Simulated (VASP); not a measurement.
# S (R-3m) in VASP: further runs, part 2 of 2

VASP 6.6.1. Earlier steps stand in the parts before.

## Step 3: Single point, PBEsol

This run uses another cell than the first one, of 8.79 Å³/atom.

INCAR

```
ALGO = Normal
EDIFF = 1E-6
ENCUT = 500
GGA = PS
GGA_COMPAT = F
ISIF = 2
ISMEAR = -1
LASPH = T
LCHARG = T
LELF = T
LREAL = F
LVHAR = T
LWAVE = F
NBANDS = 9
NELM = 120
PREC = Accurate
SIGMA = 0.1
```

KPOINTS

```
k-points
0
Gamma
  21 21 21
```

POSCAR

```
S
1.0
    1.6898682973      0.9756459164      0.8888860001
   -1.6898682973      0.9756459164      0.8888860001
    0.0000000000     -1.9512918327      0.8888860002
S
1
Direct
    0.0000000000      0.0000000000      0.0000000000
```

Potentials or basis: VASP PAW PBE potentials, release 64 (S).

Launch:

```sh
$ cat potpaw_PBE.64/S/POTCAR > POTCAR
$ mpirun -np 1 vasp_std > vasp.out
```

OUTCAR:

```text
EDIFF = 1E-6
   ENCUT = 500
   GGA = PS
   ISIF = 2
   ISMEAR = -1
   LASPH = T
   LREAL = F
   NELM = 120
   PREC = Accurate

 ion  position               nearest neighbor table
   1  0.000  0.000  0.000-

  LATTYP: Found a trigonal (rhomboedric) cell.
 ALAT       =     2.1442150400
 COS(alpha) =    -0.2422214861

  Lattice vectors:

 A1 = (   1.6898682973,   0.9756459164,   0.8888860001)
 A2 = (  -1.6898682973,   0.9756459164,   0.8888860001)
 A3 = (   0.0000000000,  -1.9512918327,   0.8888860002)

Analysis of symmetry for initial positions (statically):
=====================================================================
 Subroutine PRICEL returns:
 Original cell was already a primitive cell.

 Routine SETGRP: Setting up the symmetry group for a
 trigonal (rhombohedral) supercell.

 Subroutine GETGRP returns: Found 12 space group operations
 (whereof 12 operations were pure point group operations)
 out of a pool of 12 trial point group operations.

The static configuration has the point symmetry D_3d.

Analysis of symmetry for dynamics (positions and initial velocities):
=====================================================================
 Subroutine PRICEL returns:
 Original cell was already a primitive cell.

 Routine SETGRP: Setting up the symmetry group for a
 trigonal (rhombohedral) supercell.

 Subroutine GETGRP returns: Found 12 space group operations
 (whereof 12 operations were pure point group operations)
 out of a pool of 12 trial point group operations.

The dynamic configuration has the point symmetry D_3d.

 Subroutine INISYM returns: Found 12 space group operations
 (whereof 12 operations are pure point group operations),
 and found     1 'primitive' translations

----------------------------------------------------------------------------------------

                                     Primitive cell

[... 104 lines left out ...]
   EFERMI_NEDOS =   21; number of points for ismear=-14 and -15
   IALGO  =     38    algorithm
   IMIX   =      4    mixing-type and parameters
     AMIX     =   0.40;   BMIX     =  1.00
     AMIX_MAG =   1.60;   BMIX_MAG =  1.00
  volume/ion in A,a.u.               =       8.79        59.34
  Fermi-wavevector in a.u.,A,eV,Ry     =   1.441267  2.723600 28.262710  2.077251
  Thomas-Fermi vector in A             =   2.559918
   LORBIT       =      0    0 simple, 1 ext, 2 COOP (PROOUT), +10 PAW based schemes
   GGA     = PS    functional components
   LHFCALC =     F    Hartree Fock is set to
   AEXX    =    0.0000 exact exchange contribution
   IVDW    =     0    specifies the selected vdW correction
   LEPSILON=     F    determine dielectric tensor
   LRPA    =     F    only Hartree local field effects (RPA)
 non-spin polarized calculation
  energy-cutoff  :      500.00
  volume of cell :        8.79
 maximum number of plane-waves:       238
   NGX =  7   NGY =  7   NGZ =  7

 number of electron       6.0000001 magnetization

 Free energy of the ion-electron system (eV)
  ---------------------------------------------------
  ext. energy  EPLUGINS =         0.00000000
  ---------------------------------------------------
  free energy    TOTEN  =        -1.84682553 eV

  energy without entropy =       -1.83703837  energy(sigma->0) =       -1.84193195

 E-fermi :  18.8653     XC(G=0): -14.1207

 val. band max:       18.8549894559   @ k =  -0.1905   0.0952   0.0952
 cond. band min:      18.8669977355   @ k =   0.0952   0.0952   0.0952
 fundamental gap:      0.0120082796
 Fermi energy:        18.8652549796

 k-point     1 :       0.0000    0.0000    0.0000
  band No.  band energies     occupation
      1      -6.5426      2.00000
      2      23.0053      0.00000
      3      26.1667      0.00000
      4      26.1667      0.00000
      5      27.1318      0.00000
      6      27.1318      0.00000
      7      34.5381      0.00000
      8      40.6241      0.00000
      9      40.6241      0.00000
[... 265 lines left out ...]
 k-point    24 :      -0.3810    0.0476   -0.0000
  band No.  band energies     occupation
      1      -1.7912      2.00000
      2       7.8671      2.00000
      3      22.5638      0.00000
      4      25.1592      0.00000
      5      26.3348      0.00000
      6      30.4554      0.00000
      7      38.9464      0.00000
      8      40.8728      0.00000
      9      43.7937      0.00000

 [... further k-points ...]
[... 5 lines left out ...]
  --------------------------------------------------------------------------------------
  -------------------------------------------------------------------------------------
  Total        8.2480099      8.2480099      8.2026069      0.0000000      0.0000000      0.0000000
  in kB     1502.8559267   1502.8559267   1494.5831262      0.0000000      0.0000000      0.0000000
  external PRESSURE =    1500.0983265 kB  Pullay stress =       0.0000000 kB

 VOLUME and BASIS-vectors are now :
 -----------------------------------------------------------------------------
  energy-cutoff  :      500.00
  volume of cell :        8.79
      direct lattice vectors                 reciprocal lattice vectors
     1.689868297  0.975645916  0.888886000     0.295881046  0.170827002  0.375001219
    -1.689868297  0.975645916  0.888886000    -0.295881046  0.170827002  0.375001219
     0.000000000 -1.951291833  0.888886000     0.000000000 -0.341654003  0.375001219

 POSITION                                       TOTAL-FORCE (eV/Angst)
 -----------------------------------------------------------------------------------
      0.00000      0.00000      0.00000         0.000000     -0.000000     -0.000000
 -----------------------------------------------------------------------------------
    total drift:                                0.000000      0.000000     -0.000000

  FREE ENERGIE OF THE ION-ELECTRON SYSTEM (eV)
  ---------------------------------------------------
  free  energy   TOTEN  =        -1.8468255263 eV

  energy  without entropy=       -1.8370383730  energy(sigma->0) =       -1.84193195
```

Run time: 22 s. Hardware: 1 thread of Intel Xeon 8481C, shared host; peak memory 0.16 GiB.

Results:

```
Free energy            : -1.8468 eV
Pressure               : 150.0 GPa
Band gap on the k mesh : zero (bands 3 and 4 overlap by 14.15 eV)
```

Levels at points of the mesh, in eV from the Fermi level:
```csv
k point,band 1,band 2,band 3,band 4,band 5,band 6,band 7
"(0.00, 0.00, 0.00)",-25.41,4.14,7.30,7.30,8.27,8.27,15.67
```

Caveat: the cell stands under pressure; the PAW data sets were made with another functional, which shifts forces and pressure a little.

## Step 4: Relaxation of cell and atoms, PBEsol, target pressure 160 GPa, at which the enthalpy is minimised

This run uses another cell than the first one, of 8.01 Å³/atom.

INCAR

```
SYSTEM = S
PREC = Accurate
ENCUT = 500
EDIFF = 1E-7
ISMEAR = 0
SIGMA = 0.1
LREAL = .False.
LASPH = .True.
NELM = 120
ALGO = Normal
ISIF = 3
LWAVE = .False.
LCHARG = .False.
GGA = PS
IBRION = 2
NSW = 80
EDIFFG = -0.05
PSTRESS = 1600.0
GGA_COMPAT = .False.
NELMIN = 4
```

KPOINTS

```
Automatic mesh
0
Gamma
  12 12 12
  0 0 0
```

POSCAR

```
S
1.0
    1.6385000000      0.9459884161      0.8613333333
   -1.6385000000      0.9459884161      0.8613333333
    0.0000000000     -1.8919768321      0.8613333333
S
1
Direct
    0.0000000000      0.0000000000      0.0000000000
```

Launch:

```sh
$ cat potpaw_PBE.64/S/POTCAR > POTCAR
$ mpirun -np 1 vasp_std > vasp.out
```

Wall time 14 s (1 thread of Intel Xeon 8481C, shared host); peak memory 0.12 GiB.

Results (log left out):

```yaml
Free_energy: -1.6842 eV
Relaxed_volume: 8.64 Å³/atom
Relaxed_cell: a = 2.131 Å, b = 2.131 Å, c = 2.131 Å, α = 103.95°, β = 103.95°, γ = 103.95°
Space_group_after_relaxing_to_0.1_Å: R-3m (No. 166)
Energy_change_on_relaxing_the_run_minimises_the_enthalpy: -717.8 meV/atom
Ionic_steps: 7
Pressure_after_relaxing: 160.7 GPa
Band_gap_on_the_k_mesh: zero (bands 3 and 4 overlap by 14.19 eV)
```

Stress tensor (GPa, compression positive):
```
160.69   0.00   0.00
  0.00 160.69   0.00
  0.00   0.00 160.57
```

The path:
```csv
step,energy change (eV),largest force (eV/Å),pressure (GPa),volume (Å³)
1,0.0000,0.0000,204.70,8.01
2,-2.1796,0.0000,61.41,10.89
3,-0.7796,0.0000,156.66,8.71
4,-0.7258,0.0000,159.95,8.65
5,-0.7127,0.0000,160.73,8.64
6,-0.7212,0.0000,160.62,8.65
7,-0.7178,0.0000,160.65,8.64
```

Final structure:
```
CELL_PARAMETERS angstrom
1.67880 0.96926 0.88528
-1.67880 0.96926 0.88528
0.00000 -1.93851 0.88528
ATOMIC_POSITIONS crystal
S 0.00000 0.00000 0.00000
```

Levels at points of the mesh, in eV from the Fermi level:
| k point | band 1 | band 2 | band 3 | band 4 | band 5 | band 6 |
| --- | --- | --- | --- | --- | --- | --- |
| (0.00, 0.00, 0.00) | -25.71 | 4.25 | 7.45 | 7.45 | 8.19 | 8.19 |
| (0.50, 0.00, 0.00) | -17.97 | -15.37 | 3.67 | 6.30 | 6.40 | 11.22 |
| (0.50, 0.50, 0.00) | -13.78 | -13.52 | -4.65 | 0.86 | 7.48 | 11.69 |
| (0.50, 0.50, 0.50) | -7.94 | -7.94 | -5.19 | -4.00 | -0.77 | -0.77 |

Caveat: the cell is relaxed towards a set pressure, so the run minimises the enthalpy, not the energy; the PAW data sets were made with another functional, which shifts forces and pressure a little.

## Step 5: The runs side by side

```tsv
task	cell	k mesh	smearing	gap on the mesh (eV)	pressure (GPa)
single point	a = 2.136 Å, angles 104.5°, 1 atom	9 × 9 × 9	gaussian 0.1 eV	none	159.5
single point	a = 2.144 Å, angles 104.0°, 1 atom	21 × 21 × 21	fermi-dirac 0.1 eV	none	150.0
relaxation of cell and atoms	relaxed to 160 GPa from a = 2.079 Å, angles 104.0°, 1 atom	12 × 12 × 12	gaussian 0.1 eV	none	160.7
```

Alike in all rows: level PBEsol; potentials or basis VASP PAW PBE potentials, release 64 (S); no spin polarisation; cutoff (eV) 500.

Caveats: the PAW data sets were made with another functional, which shifts forces and pressure a little; the cell stands under pressure (at least some runs); the cell is relaxed towards a set pressure, so the run minimises the enthalpy, not the energy (at least some runs).

Absolute energies hang on the potentials; compare differences alone.

The gap in the log of VASP goes by the Fermi energy; the results here count the filled bands.